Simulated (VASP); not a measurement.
Write the native input for VASP 6.6.1 that does the following.

* Task: single point
* Functional: PBE
* Potentials or basis: VASP PAW PBE potentials, release 64 (Ru_pv, Al)
* Cutoff: 500 eV
* k mesh: 9 × 9 × 9
* Occupations: gaussian, width 0.025 eV
* Spin: no spin polarisation
* Dipole correction: no
* Further INCAR settings: ALGO = Normal; EDIFF = 1e-06; NBANDS = 16

The structure of AlRu lies in POSCAR:

```
AlRu
1.0
    2.9916000000      0.0000000000      0.0000000000
    0.0000000000      2.9916000000      0.0000000000
    0.0000000000      0.0000000000      2.9916000000
Ru Al
1 1
Direct
    0.5000000000      0.5000000000      0.5000000000
    0.0000000000      0.0000000000      0.0000000000
```

These files were run (other wordings do the same):

INCAR

```
SYSTEM = AlRu
PREC     = Accurate       ! precision mode
ENCUT    = 500            ! plane-wave cutoff, eV
EDIFF    = 1E-6           ! SCF threshold, eV
ISMEAR   = 0              ! smearing method
SIGMA    = 0.025          ! smearing width, eV
LREAL    = .FALSE.        ! projectors in reciprocal space
LASPH    = .TRUE.         ! aspherical terms in the spheres
NELM     = 120            ! most SCF steps
ALGO     = Normal         ! electronic algorithm
ISIF     = 2              ! what is computed and relaxed
LWAVE    = .FALSE.        ! write WAVECAR
LCHARG   = .FALSE.        ! write CHGCAR
GGA      = PE             ! functional
NBANDS   = 16             ! bands
GGA_COMPAT= .FALSE.
```

KPOINTS

```
regular mesh
0
G
  9 9 9
  0 0 0
```

Potentials or basis: VASP PAW PBE potentials, release 64 (Ru_pv, Al).

Run with:

```console
$ cat potpaw_PBE.64/Ru_pv/POTCAR potpaw_PBE.64/Al/POTCAR > POTCAR
$ mpirun -np 1 vasp_std > vasp.out
```

It gave:

* Pressure: 2.5 GPa
* Band gap on the k mesh: zero (an odd number of electrons rules out a gap without spin polarisation)

It took 9.8 s on 1 thread of Intel Xeon 8259CL, on a shared host, peak memory 0.14 GiB.
